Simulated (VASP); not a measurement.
# La2O (C2/c) in VASP: single point with PBE

Aim: the single point of La2O with PBE.

All numbers are computed with VASP 6.6.1; they aren't measurements. Logs are shortened: lines on timing, memory, paths and dates and some standing lists are left out, and cuts for length are marked.

## Step 1: The cell of the first run

The structure is monoclinic, space group C2/c (No. 15). Conventional cell: a = 13.290 Å, b = 4.563 Å, c = 5.786 Å, α = 90.00°, β = 90.30°, γ = 90.00°. Within 3.8 Å of La (site symmetry -1) lie 4 La at 2.89 to 3.51 Å and 2 O at 3.51 Å. La (site symmetry -1) has 4 O at 2.28 to 2.89 Å within 3.0 Å. Within 3.0 Å of O (site symmetry -1) lie 4 La at 2.28 to 2.89 Å.

The cell was generated, and may not be a known phase.

## Step 2: Single point, PBE

File INCAR:

```
PREC     = Accurate       # precision mode
ENCUT    = 600            # plane-wave cutoff, eV
EDIFF    = 1E-6           # SCF threshold, eV
ISMEAR   = 0              # smearing method
SIGMA    = 0.2            # smearing width, eV
LREAL    = F              # projectors in reciprocal space
LASPH    = T              # aspherical terms in the spheres
NELM     = 200            # most SCF steps
ALGO     = Normal         # electronic algorithm
ISIF     = 2              # what is computed and relaxed
LWAVE    = F              # write WAVECAR
LCHARG   = F              # write CHGCAR
GGA      = PE             # functional
NBANDS   = 37             # bands
GGA_COMPAT= F            
LMAXMIX  = 6              # l up to which the mixer works
```

File KPOINTS:

```
Automatic mesh
0
Gamma
  3 3 3
```

File POSCAR:

```
La2O
1.0
    6.5434167687     -2.2815655621      1.1585022845
    6.5434167687      2.2815655621      1.1585022845
   -1.0382521989      0.0000000000      5.6925834416
La O
4 2
Direct
    0.5000000000      0.5000000000      0.0000000000
    0.5000000000      0.5000000000      0.5000000000
    0.0000000000      0.5000000000      0.0000000000
    0.5000000000      0.0000000000      0.5000000000
    0.0000000000      0.5000000000      0.5000000000
    0.5000000000      0.0000000000      0.0000000000
```

Potentials or basis: VASP PAW PBE potentials, release 64 (La, O).

Launch:

```sh
cat potpaw_PBE.64/La/POTCAR potpaw_PBE.64/O/POTCAR > POTCAR
mpirun -np 1 vasp_std > vasp.out
```

OUTCAR:

```text
PREC = Accurate
   ENCUT = 600
   EDIFF = 1E-6
   ISMEAR = 0
   LREAL = F
   LASPH = T
   NELM = 200
   ISIF = 2
   GGA = PE

 ion  position               nearest neighbor table
   1  0.500  0.500  0.000-   2 2.89   2 2.89   3 3.51   3 3.51
   2  0.500  0.500  0.500-   1 2.89   1 2.89   4 3.51   4 3.51
   3  0.000  0.500  0.000-   6 2.28   6 2.28   1 3.51   1 3.51
   4  0.500  0.000  0.500-   5 2.28   5 2.28   2 3.51   2 3.51
   5  0.000  0.500  0.500-   4 2.28   4 2.28
   6  0.500  0.000  0.000-   3 2.28   3 2.28

  LATTYP: Found a base centered monoclinic cell.
 ALAT       =    13.2903620044
 B/A-ratio  =     0.3433413719
 C/A-ratio  =     0.4353899941
 COS(beta)  =    -0.0051712392

  Lattice vectors:

 A1 = (   6.5434167687,  -2.2815655621,   1.1585022845)
 A2 = (   6.5434167687,   2.2815655621,   1.1585022845)
 A3 = (  -1.0382521989,   0.0000000000,   5.6925834416)

Analysis of symmetry for initial positions (statically):
=====================================================================
 Subroutine PRICEL returns:
 Original cell was already a primitive cell.

 Routine SETGRP: Setting up the symmetry group for a
 base centered monoclinic supercell.

 Subroutine GETGRP returns: Found  4 space group operations
 (whereof  2 operations were pure point group operations)
 out of a pool of  4 trial point group operations.

The static configuration has the point symmetry S_2 .
 The point group associated with its full space group is C_2h.

Analysis of symmetry for dynamics (positions and initial velocities):
=====================================================================
 Subroutine PRICEL returns:
 Original cell was already a primitive cell.

 Routine SETGRP: Setting up the symmetry group for a
 base centered monoclinic supercell.

 Subroutine GETGRP returns: Found  4 space group operations
 (whereof  2 operations were pure point group operations)
 out of a pool of  4 trial point group operations.

The dynamic configuration has the point symmetry S_2 .
 The point group associated with its full space group is C_2h.

 Subroutine INISYM returns: Found  4 space group operations
 (whereof  2 operations are pure point group operations),
 and found     1 'primitive' translations

----------------------------------------------------------------------------------------

                                     Primitive cell

  volume of cell :     175.4604

  direct lattice vectors                    reciprocal lattice vectors
     6.543416769 -2.281565562  1.158502284     0.074022397 -0.219147768  0.013500710
     6.543416769  2.281565562  1.158502284     0.074022397  0.219147768  0.013500710
    -1.038252199  0.000000000  5.692583442    -0.030128717  0.000000000  0.170172085

  length of vectors
     7.025949898  7.025949898  5.786490635     0.231705262  0.231705262  0.172818628

  position of ions in fractional coordinates (direct lattice)
     0.500000000  0.500000000  0.000000000
     0.500000000  0.500000000  0.500000000
     1.000000000  0.500000000  0.000000000
     0.500000000  1.000000000  0.500000000
     1.000000000  0.500000000  0.500000000
     0.500000000  1.000000000  0.000000000

  ion indices of the primitive-cell ions
   primitive index   ion index
                 1           1
                 2           2
                 3           3
                 4           4
                 5           5
                 6           6

----------------------------------------------------------------------------------------

 KPOINTS: Automatic mesh

Automatic generation of k-mesh.
 Grid dimensions read from file:
 generate k-points for:    3    3    3

 Generating k-lattice:

  Cartesian coordinates                     Fractional coordinates (reciprocal lattice)
     0.024674132 -0.073049256  0.004500237     0.333333333 -0.000000000  0.000000000
     0.024674132  0.073049256  0.004500237    -0.000000000  0.333333333  0.000000000
    -0.010042906  0.000000000  0.056724028     0.000000000  0.000000000  0.333333333

  Length of vectors
     0.077235087  0.077235087  0.057606209

  Shift w.r.t. Gamma in fractional coordinates (k-lattice)
     0.000000000  0.000000000  0.000000000

 Subroutine IBZKPT returns following result:
 ===========================================

 Found     10 irreducible k-points:

 Following reciprocal coordinates:
            Coordinates               Weight
  0.000000  0.000000  0.000000      1.000000
  0.333333  0.000000  0.000000      4.000000
  0.333333  0.333333  0.000000      2.000000
 -0.333333  0.333333  0.000000      2.000000
  0.000000  0.000000  0.333333      2.000000
  0.333333  0.000000  0.333333      4.000000
 -0.333333 -0.000000  0.333333      4.000000
  0.333333  0.333333  0.333333      2.000000
 -0.333333  0.333333  0.333333      4.000000
 -0.333333 -0.333333  0.333333      2.000000
   k-points           NKPTS =     10   k-points in BZ     NKDIM =     10   number of bands    NBANDS=     37
   number of dos      NEDOS =    301   number of ions     NIONS =      6
   total plane-waves  NPLWV = 150528
   dimension x,y,z NGX =    56 NGY =   56 NGZ =   48
   dimension x,y,z NGXF=   112 NGYF=  112 NGZF=   96
   ions per type =               4   2
   NGX,Y,Z   is equivalent  to a cutoff of  13.25, 13.25, 13.79 a.u.
   NGXF,Y,Z  is equivalent  to a cutoff of  26.50, 26.50, 27.58 a.u.
 SYSTEM =  unknown system
   PREC   = accura    normal or accurate (medium, high low for compatibility)
   ISTART =      0    job   : 0-new  1-cont  2-samecut
   ICHARG =      2    charge: 1-file 2-atom 10-const
   ISPIN  =      1    spin polarized calculation?
   LNONCOLLINEAR =      F non collinear calculations
   LSORBIT =      F    spin-orbit coupling
   LASPH  =      T    aspherical Exc in radial PAW
   ENCUT  =  600.0 eV  44.10 Ry    6.64 a.u.  14.03 14.03 11.56*2*pi/ulx,y,z
   NELM   =    200;   NELMIN=  2; NELMDL= -5     # of ELM steps
   EDIFF  = 0.1E-05   stopping-criterion for ELM
   LREAL  =      F    real-space projection
   EDIFFG = 0.1E-04   stopping-criterion for IOM
   NSW    =      0    number of steps for IOM
   IBRION =     -1    ionic relax: 0-MD 1-quasi-New 2-CG
   NFREE  =      0    steps in history (QN), initial steepest desc. (CG)
   ISIF   =      2    stress and relaxation
   ISYM   =      2    0-nonsym 1-usesym 2-fastsym
   POTIM  = 0.5000    time-step for ionic-motion
   TEBEG  =    0.0;   TEEND  =   0.0 temperature during run
   PSTRESS=    0.0 pullay stress
   NELECT =      56.0000    total number of electrons
   NUPDOWN=      -1.0000    fix difference up-down
   EMIN   =  10.00;   EMAX   =-10.00  energy-range for DOS
   EFERMI =   0.00;   METHOD = LEGACY
   ISMEAR =     0;   SIGMA  =   0.20  broadening in eV -4-tet -1-fermi 0-gaus
   EFERMI_NEDOS =   21; number of points for ismear=-14 and -15
   IALGO  =     38    algorithm
   IMIX   =      4    mixing-type and parameters
     AMIX     =   0.40;   BMIX     =  1.00
     AMIX_MAG =   1.60;   BMIX_MAG =  1.00
  volume/ion in A,a.u.               =      29.24       197.34
  Fermi-wavevector in a.u.,A,eV,Ry     =   1.118779  2.114186 17.029966  1.251667
  Thomas-Fermi vector in A             =   2.255413
   LORBIT       =      0    0 simple, 1 ext, 2 COOP (PROOUT), +10 PAW based schemes
   GGA     = PE    functional components
   LHFCALC =     F    Hartree Fock is set to
   AEXX    =    0.0000 exact exchange contribution
   IVDW    =     0    specifies the selected vdW correction
   LEPSILON=     F    determine dielectric tensor
   LRPA    =     F    only Hartree local field effects (RPA)
 non-spin polarized calculation
 Gauss-broadening in eV      SIGMA  =   0.20
  energy-cutoff  :      600.00
  volume of cell :      175.46
 maximum number of plane-waves:      5867
   NGX = 29   NGY = 29   NGZ = 23

 number of electron      56.0000000 magnetization

 Free energy of the ion-electron system (eV)
  ---------------------------------------------------
  ext. energy  EPLUGINS =         0.00000000
  ---------------------------------------------------
  free energy    TOTEN  =       -37.13577167 eV

  energy without entropy =      -37.02726129  energy(sigma->0) =      -37.08151648

 E-fermi :   6.8537     XC(G=0):  -9.1872

 val. band max:        6.8315416602   @ k =   0.3333   0.3333   0.0000
 cond. band min:       6.8775304474   @ k =   0.0000   0.0000   0.0000
 fundamental gap:      0.0459887872
 Fermi energy:         6.8536618102

 k-point     1 :       0.0000    0.0000    0.0000
  band No.  band energies     occupation
      1     -26.3244      2.00000
      2     -26.0126      2.00000
      3     -25.8545      2.00000
      4     -25.4624      2.00000
      5     -11.8801      2.00000
      6     -11.7099      2.00000
[... 29 lines left out ...]
     36       8.4514      0.00000
     37       8.5241      0.00000

 k-point     2 :       0.3333    0.0000    0.0000
  band No.  band energies     occupation
      1     -26.3117      2.00000
      2     -25.9553      2.00000
      3     -25.8735      2.00000
      4     -25.4642      2.00000
      5     -13.0469      2.00000
      6     -12.9328      2.00000
[... 29 lines left out ...]
     36       8.4279      0.00000
     37       8.5549      0.00000

 k-point     3 :       0.3333    0.3333    0.0000
  band No.  band energies     occupation
      1     -26.3121      2.00000
      2     -26.0263      2.00000
      3     -25.8470      2.00000
      4     -25.4710      2.00000
      5     -11.8759      2.00000
      6     -11.7148      2.00000
[... 29 lines left out ...]
     36       8.3674      0.00000
     37       8.5128      0.00000
[... 201 lines left out ...]
 k-point     9 :      -0.3333    0.3333    0.3333
  band No.  band energies     occupation
      1     -26.1195      2.00000
      2     -25.9430      2.00000
      3     -25.8874      2.00000
      4     -25.6968      2.00000
      5     -13.1045      2.00000
      6     -13.0467      2.00000
[... 29 lines left out ...]
     36       8.5427      0.00000
     37       8.6062      0.00000

 k-point    10 :      -0.3333   -0.3333    0.3333
  band No.  band energies     occupation
      1     -26.1276      2.00000
      2     -25.9760      2.00000
      3     -25.8970      2.00000
      4     -25.6985      2.00000
      5     -11.8386      2.00000
      6     -11.7460      2.00000
[... 29 lines left out ...]
     36       8.2301      0.00000
     37       8.4091      0.00000

------------------------ aborting loop because EDIFF is reached ----------------------------------------

  FORCE on cell =-STRESS in cart. coord.  units (eV):
  Direction    XX          YY          ZZ          XY          YZ          ZX
  --------------------------------------------------------------------------------------
  -------------------------------------------------------------------------------------
  Total        0.7394830     -0.1820416     -0.0458434      0.0000000      0.0000000      0.2232437
  in kB        6.7524216     -1.6622718     -0.4186083      0.0000000      0.0000000      2.0384991
  external PRESSURE =       1.5571805 kB  Pullay stress =       0.0000000 kB

 VOLUME and BASIS-vectors are now :
 -----------------------------------------------------------------------------
  energy-cutoff  :      600.00
  volume of cell :      175.46
      direct lattice vectors                 reciprocal lattice vectors
     6.543416769 -2.281565562  1.158502284     0.074022397 -0.219147768  0.013500710
     6.543416769  2.281565562  1.158502284     0.074022397  0.219147768  0.013500710
    -1.038252199  0.000000000  5.692583442    -0.030128717  0.000000000  0.170172085

 POSITION                                       TOTAL-FORCE (eV/Angst)
 -----------------------------------------------------------------------------------
      6.54342      0.00000      1.15850         0.000000     -0.000000      0.000000
      6.02429      0.00000      4.00479        -0.000000      0.000000      0.000000
      3.27171      1.14078      0.57925         0.000000     -0.000000     -0.000000
      2.75258     -1.14078      3.42554         0.000000     -0.000000     -0.000000
      2.75258      1.14078      3.42554         0.000000     -0.000000     -0.000000
      3.27171     -1.14078      0.57925         0.000000     -0.000000     -0.000000
 -----------------------------------------------------------------------------------
    total drift:                                0.000000      0.000000      0.000000

  FREE ENERGIE OF THE ION-ELECTRON SYSTEM (eV)
  ---------------------------------------------------
  free  energy   TOTEN  =       -37.1357716673 eV

  energy  without entropy=      -37.0272612895  energy(sigma->0) =      -37.08151648
```

It took 3.9 min on 1 thread of Intel Xeon 8481C, shared host; peak memory 0.42 GiB.

Results:

```
Free energy            : -37.1358 eV
Pressure               : 0.2 GPa
Band gap on the k mesh : zero (bands 28 and 29 overlap by 0.38 eV)
```

Caveat: the k points lie up to 0.49 Å⁻¹ apart; spin-orbit coupling is left out, which moves the levels of the heavy elements.

The gap in the log of VASP goes by the Fermi energy; the results here count the filled bands.